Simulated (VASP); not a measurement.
Set up this calculation in VASP 6.6.1, as the native input.

| Item | Value |
| --- | --- |
| Task | single point |
| Functional | BLYP |
| Dispersion | D4 |
| Potentials or basis | VASP PAW PBE potentials, release 64 (In_d, Se) |
| Cutoff | 520 eV |
| k mesh | 8 × 8 × 8 |
| Occupations | fermi-dirac, width 0.05 eV |
| Spin | no spin polarisation |
| Dipole correction | no |
| Further INCAR settings | ALGO = Normal; EDIFF = 1e-06; NBANDS = 27 |

The structure of InSe lies in POSCAR:

```
InSe
1.0
    2.0263188076      1.1698957091      8.5510653682
   -2.0263188076      1.1698957091      8.5510653682
    0.0000000000     -2.3397914182      8.5510653682
In Se
2 2
Direct
    0.8886000000      0.8886000000      0.8886000000
    0.0000000000      0.0000000000      0.0000000000
    0.1719000000      0.1719000000      0.1719000000
    0.3835000000      0.3835000000      0.3835000000
```

The input as run:

INCAR

```
SYSTEM = InSe
PREC = Accurate
ENCUT = 520
EDIFF = 1E-6
ISMEAR = -1
SIGMA = 0.05
LREAL = .FALSE.
LASPH = .TRUE.
NELM = 80
ALGO = Normal
ISIF = 2
LWAVE = .FALSE.
LCHARG = .FALSE.
GGA = B5
ALDAX = 1.0
AGGAX = 1.0
AGGAC = 1.0
ALDAC = 0.0
IVDW = 13
VDW_S6 = 1.0
VDW_S8 = 2.34076671
VDW_A1 = 0.44488865
VDW_A2 = 4.0933009
NBANDS = 27
```

KPOINTS

```
regular mesh
0
G
  8 8 8
  0 0 0
```

Potentials or basis: VASP PAW PBE potentials, release 64 (In_d, Se).

The run is started by

```sh
$ cat potpaw_PBE.64/In_d/POTCAR potpaw_PBE.64/Se/POTCAR > POTCAR
$ mpirun -np 1 vasp_std > vasp.out
```

Results of the run:

* Pressure: 0.2 GPa
* Largest force: 0.317 eV/Å
* Band gap on the k mesh: 0.28 eV
* Dispersion energy per atom: -0.582 eV

Caveat: the PAW data sets were made with another functional, which shifts forces and pressure a little; spin-orbit coupling is left out, which moves the levels of the heavy elements.

Wall time 12 min on 1 thread of AMD EPYC 9R45 96-Core Processor (Zen 5), with other jobs on the host, peak memory 0.72 GiB.
